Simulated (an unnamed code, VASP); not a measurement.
## Li2BrF: VASP beside the unnamed code

INCAR

```
SYSTEM = Li2BrF
ALGO = Normal ; EDIFF = 1E-6
ENCUT = 520 ; GGA = PS
ISIF = 2 ; ISMEAR = 0
LASPH = .True. ; LCHARG = .False.
LREAL = .False. ; LWAVE = .False.
NBANDS = 18 ; NELM = 80
PREC = Accurate ; SIGMA = 0.01
```

Contents of KPOINTS:

```
k-points
0
Gamma
  6 6 6
  0 0 0
```

File POSCAR:

```
Li2BrF
1.0
    1.7353772093      1.0019204989      5.4684601420
   -1.7353772093      1.0019204989      5.4684601420
    0.0000000000     -2.0038409979      5.4684601420
F Br Li
1 1 2
Direct
    1.0000000000      0.0000000000      0.0000000000
    0.5000000000      0.5000000000      0.5000000000
    0.2670198432      0.2670198432      0.2670198432
    0.7329801568      0.7329801568      0.7329801568
```

Input for the unnamed code:

```yaml
crystal:
  lattice:
    - [1.7353772093, 1.0019204989, 5.468460142]
    - [-1.7353772093, 1.0019204989, 5.468460142]
    - [0.0, -2.0038409979, 5.468460142]
  atoms:
    - { symbol: F, position: [1.0, 0.0, 0.0] }
    - { symbol: Br, position: [0.5, 0.5, 0.5] }
    - { symbol: Li, position: [0.2670198432, 0.2670198432, 0.2670198432] }
    - { symbol: Li, position: [0.7329801568, 0.7329801568, 0.7329801568] }
kpoints:
  mp_grid: { grid: [6, 6, 6] }
hamiltonian:
  xc: pbesol
scf:
  occupations: { method: fixed }
  n_extra_bands: 5
output:
  forces: true
  stress: true
  eigenvalues: true
```

Alike in both runs: task single point; functional PBEsol; k mesh 6 × 6 × 6; no spin polarisation.

|  | VASP | unnamed code |
| --- | --- | --- |
| version | VASP 6.6.1 | unnamed code |
| potentials or method | VASP PAW PBE potentials, release 64 (F, Br, Li_sv) | plane waves, PAW |
| plane-wave cutoff (eV) | 520 | 420 |
| occupations | gaussian, width 0.01 eV | fixed |
| valence electrons in the cell | 20 | 20 |

VASP gave:

* gap on the k mesh at the Fermi level (eV): 3.32

**Question.** What did the unnamed code give for the same quantities?

**Answer.** gap on the k mesh at the Fermi level (eV): 3.31.

VASP's potentials were made for PBE, not for PBEsol.

Noted on VASP's run: the cutoff is under 1.25 times that of the potentials, so the pressure is a little rough.

How long it took:

|  | VASP | unnamed code |
| --- | --- | --- |
| wall time | not given | 0.74 s |
| run on | 1 core | 4 threads |
| processor | virtual AMD Turin | Intel Xeon Platinum 8488C (Sapphire Rapids) |
| launch command | `mpirun -np 1 vasp_std > vasp.out` | `dft run input.yaml --threads 4 --pin off --max-ram 3686MiB --backend cpu --events-out ev --progress --plain --runs-dir out` |

Each run was timed once on a shared host, so it is rough. A run may also have computed things that aren't shown. The unnamed code was a development build. These times show the scale of the cost.
